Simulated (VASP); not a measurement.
# Ga2O3 (C2/m) in VASP: settings compared

The runs below take Ga2O3 through single point, with PBE, r2SCAN.

All numbers are computed with VASP 6.6.1; they aren't measurements. Logs are shortened: lines on timing, memory, paths and dates and some standing lists are left out, and cuts for length are marked.

## 1. The cell of the first run

It takes space group C2/m (No. 12, monoclinic). Conventional cell: a = 12.255 Å, b = 3.039 Å, c = 5.973 Å, α = 90.00°, β = 103.42°, γ = 90.00°. Ga (site symmetry m) has 6 O at 1.95 to 2.10 Å within 2.6 Å. Ga (site symmetry m) has 4 O at 1.84 to 1.89 Å within 2.4 Å. Within 2.4 Å of O (site symmetry m) lie 3 Ga at 1.84 to 1.95 Å. Within 2.5 Å of O (site symmetry m) lie 4 Ga at 1.89 to 2.10 Å. Within 2.5 Å of O (site symmetry m) lie 3 Ga at 1.86 to 1.96 Å.

## 2. Single point, PBE (uniaxial z strain +3.0%)

Contents of INCAR:

```
  PREC = Accurate
  ENCUT = 520
  EDIFF = 1E-6
  ISMEAR = -1
  SIGMA = 0.02
  LREAL = False
  LASPH = True
  NELM = 60
  ALGO = Normal
  ISIF = 2
  LWAVE = False
  LCHARG = False
  GGA = PE
  NBANDS = 55
```

Contents of KPOINTS:

```
Automatic mesh
0
Gamma
  8 8 4
```

Contents of POSCAR:

```
Ga2O3
1.0
    6.1274132876     -1.5195579568     -0.0026917750
    6.1274132876      1.5195579568     -0.0026917750
   -1.3836386898      0.0000000000      5.8103160760
Ga O
4 6
Direct
    0.3420812442      0.3420812442      0.6833318134
    0.6579187558      0.6579187558      0.3166681866
    0.9070879164      0.9070879164      0.2003000248
    0.0929120836      0.0929120836      0.7996999752
    0.5055298793      0.5055298793      0.7448661480
    0.4944701207      0.4944701207      0.2551338520
    0.8264575178      0.8264575178      0.4348198589
    0.1735424822      0.1735424822      0.5651801411
    0.1627116290      0.1627116290      0.1113498303
    0.8372883710      0.8372883710      0.8886501697
```

Potentials or basis: VASP PAW PBE potentials, release 64 (Ga_d, O).

Started as:

```
> cat potpaw_PBE.64/Ga_d/POTCAR potpaw_PBE.64/O/POTCAR > POTCAR
> mpirun -np 1 vasp_std > vasp.out
```

OUTCAR:

```text
PREC = Accurate
   ENCUT = 520
   EDIFF = 1E-6
   ISMEAR = -1
   LREAL = False
   LASPH = True
   NELM = 60
   ISIF = 2
   GGA = PE

 ion  position               nearest neighbor table
   1  0.342  0.342  0.683-   5 1.95  10 1.96  10 1.96   8 2.02   7 2.10   7 2.10
   2  0.658  0.658  0.317-   6 1.95   9 1.96   9 1.96   7 2.02   8 2.10   8 2.10
   3  0.907  0.907  0.200-   6 1.84   6 1.84  10 1.86   7 1.89
   4  0.093  0.093  0.800-   5 1.84   5 1.84   9 1.86   8 1.89
   5  0.506  0.506  0.745-   4 1.84   4 1.84   1 1.95
   6  0.494  0.494  0.255-   3 1.84   3 1.84   2 1.95
   7  0.826  0.826  0.435-   3 1.89   2 2.02   1 2.10   1 2.10
   8  0.174  0.174  0.565-   4 1.89   1 2.02   2 2.10   2 2.10
   9  0.163  0.163  0.111-   4 1.86   2 1.96   2 1.96
  10  0.837  0.837  0.889-   3 1.86   1 1.96   1 1.96

  LATTYP: Found a base centered monoclinic cell.
 ALAT       =    12.2548277577
 B/A-ratio  =     0.2479933601
 C/A-ratio  =     0.4873826734
 COS(beta)  =    -0.2320843131

  Lattice vectors:

 A1 = (   6.1274132876,  -1.5195579568,  -0.0026917750)
 A2 = (   6.1274132876,   1.5195579568,  -0.0026917750)
 A3 = (  -1.3836386898,   0.0000000000,   5.8103160760)

Analysis of symmetry for initial positions (statically):
=====================================================================
 Subroutine PRICEL returns:
 Original cell was already a primitive cell.

 Routine SETGRP: Setting up the symmetry group for a
 base centered monoclinic supercell.

 Subroutine GETGRP returns: Found  4 space group operations
 (whereof  4 operations were pure point group operations)
 out of a pool of  4 trial point group operations.

The static configuration has the point symmetry C_2h.

Analysis of symmetry for dynamics (positions and initial velocities):
=====================================================================
 Subroutine PRICEL returns:
 Original cell was already a primitive cell.

 Routine SETGRP: Setting up the symmetry group for a
 base centered monoclinic supercell.

 Subroutine GETGRP returns: Found  4 space group operations
 (whereof  4 operations were pure point group operations)
 out of a pool of  4 trial point group operations.

The dynamic configuration has the point symmetry C_2h.

 Subroutine INISYM returns: Found  4 space group operations
 (whereof  4 operations are pure point group operations),
[... 110 lines left out ...]
   ENCUT  =  520.0 eV  38.22 Ry    6.18 a.u.  11.74 11.74 11.11*2*pi/ulx,y,z
   NELM   =     60;   NELMIN=  2; NELMDL= -5     # of ELM steps
   EDIFF  = 0.1E-05   stopping-criterion for ELM
   LREAL  =      F    real-space projection
[... 7 lines left out ...]
   TEBEG  =    0.0;   TEEND  =   0.0 temperature during run
   PSTRESS=    0.0 pullay stress
   NELECT =      88.0000    total number of electrons
   NUPDOWN=      -1.0000    fix difference up-down
   EMIN   =  10.00;   EMAX   =-10.00  energy-range for DOS
   EFERMI =   0.00;   METHOD = LEGACY
   ISMEAR =    -1;   SIGMA  =   0.02  broadening in eV -4-tet -1-fermi 0-gaus
   EFERMI_NEDOS =   21; number of points for ismear=-14 and -15
   IALGO  =     38    algorithm
   IMIX   =      4    mixing-type and parameters
     AMIX     =   0.40;   BMIX     =  1.00
     AMIX_MAG =   1.60;   BMIX_MAG =  1.00
  volume/ion in A,a.u.               =      10.82        73.01
  Fermi-wavevector in a.u.,A,eV,Ry     =   1.528186  2.887852 31.774387  2.335352
  Thomas-Fermi vector in A             =   2.635979
   LORBIT       =      0    0 simple, 1 ext, 2 COOP (PROOUT), +10 PAW based schemes
   GGA     = PE    functional components
   LHFCALC =     F    Hartree Fock is set to
   AEXX    =    0.0000 exact exchange contribution
   IVDW    =     0    specifies the selected vdW correction
   LEPSILON=     F    determine dielectric tensor
   LRPA    =     F    only Hartree local field effects (RPA)
 non-spin polarized calculation
  energy-cutoff  :      520.00
  volume of cell :      108.19
 maximum number of plane-waves:      2934
   NGX = 23   NGY = 23   NGZ = 23

 number of electron      87.9999995 magnetization

 Free energy of the ion-electron system (eV)
  ---------------------------------------------------
  ext. energy  EPLUGINS =         0.00000000
  ---------------------------------------------------
  free energy    TOTEN  =       -59.60397302 eV

  energy without entropy =      -59.60397302  energy(sigma->0) =      -59.60397302

 E-fermi :   4.0480     XC(G=0): -11.4447

 val. band max:        3.5430373834   @ k =   0.5000   0.3750   0.5000
 cond. band min:       5.6335603158   @ k =   0.0000   0.0000   0.0000
 fundamental gap:      2.0905229324
 Fermi energy:         4.0480110551

 k-point     1 :       0.0000    0.0000    0.0000
  band No.  band energies     occupation
      1     -15.1655      2.00000
      2     -14.1556      2.00000
      3     -14.0576      2.00000
      4     -13.8939      2.00000
      5     -13.4803      2.00000
      6     -13.4741      2.00000
[... 1381 lines left out ...]
     54      14.1770      0.00000
     55      15.3596      0.00000

 [... further k-points ...]

------------------------ aborting loop because EDIFF is reached ----------------------------------------

  FORCE on cell =-STRESS in cart. coord.  units (eV):
  Direction    XX          YY          ZZ          XY          YZ          ZX
  --------------------------------------------------------------------------------------
  -------------------------------------------------------------------------------------
  Total        2.9614347      4.6318013     -0.9818369      0.0000000      0.0000000      0.0082169
  in kB       43.8565015     68.5933066    -14.5402260      0.0000000      0.0000000      0.1216857
  external PRESSURE =      32.6365274 kB  Pullay stress =       0.0000000 kB

 VOLUME and BASIS-vectors are now :
 -----------------------------------------------------------------------------
  energy-cutoff  :      520.00
  volume of cell :      108.19
      direct lattice vectors                 reciprocal lattice vectors
     6.127413288 -1.519557957 -0.002691775     0.081609039 -0.329043060  0.019433956
     6.127413288  1.519557957 -0.002691775     0.081609039  0.329043060  0.019433956
    -1.383638690  0.000000000  5.810316076     0.000075615  0.000000000  0.172125683

 POSITION                                       TOTAL-FORCE (eV/Angst)
 -----------------------------------------------------------------------------------
      3.24666      0.00000      3.96853         0.038655      0.000000     -0.003974
      7.62453      0.00000      1.83640        -0.038655      0.000000      0.003974
     10.83906      0.00000      1.15892        -0.040912      0.000000     -0.040083
      0.03213      0.00000      4.64601         0.040912      0.000000      0.040083
      5.16456      0.00000      4.32519        -0.072397      0.000000     -0.074864
      5.70663      0.00000      1.47975         0.072397      0.000000      0.074864
      9.52646      0.00000      2.52199         0.015243      0.000000      0.055482
      1.34473      0.00000      3.28294        -0.015243      0.000000     -0.055482
      1.83993      0.00000      0.64610         0.208889      0.000000      0.000761
      9.03125      0.00000      5.15883        -0.208889      0.000000     -0.000761
 -----------------------------------------------------------------------------------
    total drift:                               -0.000000     -0.000000     -0.000000

  FREE ENERGIE OF THE ION-ELECTRON SYSTEM (eV)
  ---------------------------------------------------
  free  energy   TOTEN  =       -59.6039730245 eV

  energy  without entropy=      -59.6039730245  energy(sigma->0) =      -59.60397302
```

stdout:

```text
POSCAR found type information on POSCAR GaO
 POSCAR found :  2 types and      10 ions
 scaLAPACK will be used
 LDA part: xc-table for (Slater+PW92), standard interpolation
 POSCAR, INCAR and KPOINTS ok, starting setup
 FFT: planning ... GRIDC
 FFT: planning ... GRID_SOFT
 FFT: planning ... GRID
 WAVECAR not read
 entering main loop
```

Wall time 8 min (1 thread of Intel Xeon 6975P-C (Granite Rapids), shared host); peak memory 0.53 GiB.

What came out:

* Free energy: -59.6040 eV
* Pressure: 3.3 GPa
* Largest force: 0.209 eV/Å
* Band gap on the k mesh: 2.09 eV (least direct gap 2.17 eV)

Forces in eV/Å, atoms in the order of the input:
```
Ga   0.039  0.000 -0.004
Ga  -0.039  0.000  0.004
Ga  -0.041  0.000 -0.040
Ga   0.041  0.000  0.040
O   -0.072  0.000 -0.075
O    0.072  0.000  0.075
O    0.015  0.000  0.055
O   -0.015  0.000 -0.055
O    0.209  0.000  0.001
O   -0.209  0.000 -0.001
```

Stress tensor (GPa, compression positive):
```
 4.39  0.00  0.01
 0.00  6.86  0.00
 0.01  0.00 -1.45
```

Levels at points of the mesh, in eV from the valence-band top:
| k point | band 41 | band 42 | band 43 | band 44 | band 45 | band 46 | band 47 | band 48 |
| --- | --- | --- | --- | --- | --- | --- | --- | --- |
| (0.00, 0.00, 0.00) | -0.59 | -0.43 | -0.29 | -0.08 | 2.09 | 5.38 | 6.55 | 6.85 |
| (0.50, 0.00, 0.00) | -0.85 | -0.75 | -0.44 | -0.19 | 5.38 | 6.05 | 6.78 | 7.15 |
| (0.50, 0.50, 0.00) | -0.62 | -0.60 | -0.35 | -0.23 | 4.24 | 4.47 | 6.01 | 6.42 |
| (0.00, 0.00, 0.50) | -0.56 | -0.56 | -0.45 | -0.28 | 4.54 | 4.60 | 6.47 | 7.05 |
| (0.50, 0.00, 0.50) | -1.02 | -0.96 | -0.69 | -0.62 | 6.55 | 6.63 | 7.48 | 7.67 |
| (0.50, 0.50, 0.50) | -0.61 | -0.57 | -0.53 | -0.02 | 4.90 | 5.12 | 5.95 | 6.33 |

Caveat: the cell differs from its parent crystal (uniaxial z strain +3.0%); the stress differs along the axes, from -1 to 7 GPa. A k mesh can miss the band edges.

## 3. Single point, r2SCAN (uniaxial z strain -3.0%)

Contents of POSCAR:

```
Ga2O3
1.0
    6.1274132876     -1.5195579568     -0.0025349725
    6.1274132876      1.5195579568     -0.0025349725
   -1.3836386898      0.0000000000      5.4718510619
Ga O
4 6
Direct
    0.3399526235      0.3399526235      0.6887916264
    0.6600473765      0.6600473765      0.3112083736
    0.9124270610      0.9124270610      0.2110895105
    0.0875729390      0.0875729390      0.7889104895
    0.5015126686      0.5015126686      0.7431167579
    0.4984873314      0.4984873314      0.2568832421
    0.8268835009      0.8268835009      0.4381649089
    0.1731164991      0.1731164991      0.5618350911
    0.1660870621      0.1660870621      0.1058656002
    0.8339129379      0.8339129379      0.8941343998
```

Contents of INCAR.step1:

```
SYSTEM = Ga2O3
PREC     = Accurate       ! precision mode
ENCUT    = 520            ! plane-wave cutoff, eV
ISMEAR   = 0              ! smearing method
SIGMA    = 0.01           ! smearing width, eV
LREAL    = .False.        ! projectors in reciprocal space
LASPH    = .True.         ! aspherical terms in the spheres
NELM     = 100            ! most SCF steps
NBANDS   = 55             ! bands
GGA      = PE             ! functional
ALGO     = Normal         ! electronic algorithm
EDIFF    = 1E-4           ! SCF threshold, eV
LWAVE    = .True.         ! write WAVECAR
LCHARG   = .False.        ! write CHGCAR
```

Contents of INCAR.step2:

```
SYSTEM = Ga2O3
PREC     = Accurate       ! precision mode
ENCUT    = 520            ! plane-wave cutoff, eV
EDIFF    = 1E-6           ! SCF threshold, eV
ISMEAR   = 0              ! smearing method
SIGMA    = 0.01           ! smearing width, eV
LREAL    = .False.        ! projectors in reciprocal space
LASPH    = .True.         ! aspherical terms in the spheres
NELM     = 100            ! most SCF steps
ALGO     = Normal         ! electronic algorithm
ISIF     = 2              ! what is computed and relaxed
LWAVE    = .False.        ! write WAVECAR
LCHARG   = .False.        ! write CHGCAR
METAGGA  = R2SCAN         ! meta-GGA
LMIXTAU  = .True.       
NBANDS   = 55             ! bands
ISTART   = 1
```

Contents of KPOINTS:

```
regular mesh
0
Gamma
  8 8 4
  0 0 0
```

Potentials or basis: VASP PAW PBE potentials, release 64 (Ga_d, O).

Started as:

```
> cat potpaw_PBE.64/Ga_d/POTCAR potpaw_PBE.64/O/POTCAR > POTCAR
> cp INCAR.step1 INCAR
> mpirun -np 1 vasp_std > vasp.out
> cp INCAR.step2 INCAR
> mpirun -np 1 vasp_std > vasp.out
```

OUTCAR:

```text
SYSTEM = Ga2O3
   PREC = Accurate
   ENCUT = 520
   EDIFF = 1E-6
   ISMEAR = 0
   LREAL = .False.
   LASPH = .True.
   NELM = 100
   ISIF = 2
   METAGGA = R2SCAN
   ISTART = 1

 ion  position               nearest neighbor table
   1  0.340  0.340  0.689-  10 1.92  10 1.92   5 1.93   8 1.99   7 2.06   7 2.06
   2  0.660  0.660  0.311-   9 1.92   9 1.92   6 1.93   7 1.99   8 2.06   8 2.06
   3  0.912  0.912  0.211-  10 1.81   6 1.83   6 1.83   7 1.84
   4  0.088  0.088  0.789-   9 1.81   5 1.83   5 1.83   8 1.84
   5  0.502  0.502  0.743-   4 1.83   4 1.83   1 1.93
   6  0.498  0.498  0.257-   3 1.83   3 1.83   2 1.93
[... 1616 lines left out ...]
  external PRESSURE =      81.6807314 kB  Pullay stress =       0.0000000 kB

 VOLUME and BASIS-vectors are now :
 -----------------------------------------------------------------------------
  energy-cutoff  :      520.00
  volume of cell :      101.89
      direct lattice vectors                 reciprocal lattice vectors
     6.127413288 -1.519557957 -0.002534973     0.081609039 -0.329043060  0.020636056
     6.127413288  1.519557957 -0.002534973     0.081609039  0.329043060  0.020636056
    -1.383638690  0.000000000  5.471851062     0.000075615  0.000000000  0.182772633

 POSITION                                       TOTAL-FORCE (eV/Angst)
 -----------------------------------------------------------------------------------
      3.21302      0.00000      3.76724        -0.007670      0.000000     -0.027753
      7.65817      0.00000      1.69954         0.007670      0.000000      0.027753
     10.88956      0.00000      1.15042        -0.027883      0.000000      0.014070
     -0.01838      0.00000      4.31636         0.027883      0.000000     -0.014070
      5.11775      0.00000      4.06368        -0.070825      0.000000     -0.028368
      5.75344      0.00000      1.40310         0.070825      0.000000      0.028368
      9.52705      0.00000      2.39338        -0.031350      0.000000      0.061942
      1.34414      0.00000      3.07340         0.031350      0.000000     -0.061942
      1.88889      0.00000      0.57844         0.069521      0.000000      0.036396
      8.98230      0.00000      4.88834        -0.069521      0.000000     -0.036396
 -----------------------------------------------------------------------------------
    total drift:                                0.000000     -0.000000     -0.000000

  FREE ENERGIE OF THE ION-ELECTRON SYSTEM (eV)
  ---------------------------------------------------
  free  energy   TOTEN  =      -102.2978769406 eV

  energy  without entropy=     -102.2978769406  energy(sigma->0) =     -102.29787694
```

It took 22 min on 1 thread of Intel Xeon 6975P-C (Granite Rapids), shared host; peak memory 0.54 GiB.

Results:

* Free energy: -102.2979 eV
* Pressure: 8.2 GPa
* Largest force: 0.078 eV/Å
* Band gap on the k mesh: 3.19 eV

Forces on the atoms (eV/Å):
```
Ga  -0.008  0.000 -0.028
Ga   0.008  0.000  0.028
Ga  -0.028  0.000  0.014
Ga   0.028  0.000 -0.014
O   -0.071  0.000 -0.028
O    0.071  0.000  0.028
O   -0.031  0.000  0.062
O    0.031  0.000 -0.062
O    0.070  0.000  0.036
O   -0.070  0.000 -0.036
```

Caveat: the cell differs from its parent crystal (uniaxial z strain -3.0%); the stress differs along the axes, from 5 to 13 GPa; the PAW data sets were made with another functional, which shifts forces and pressure a little.

(Continued in part 2 of 2.)
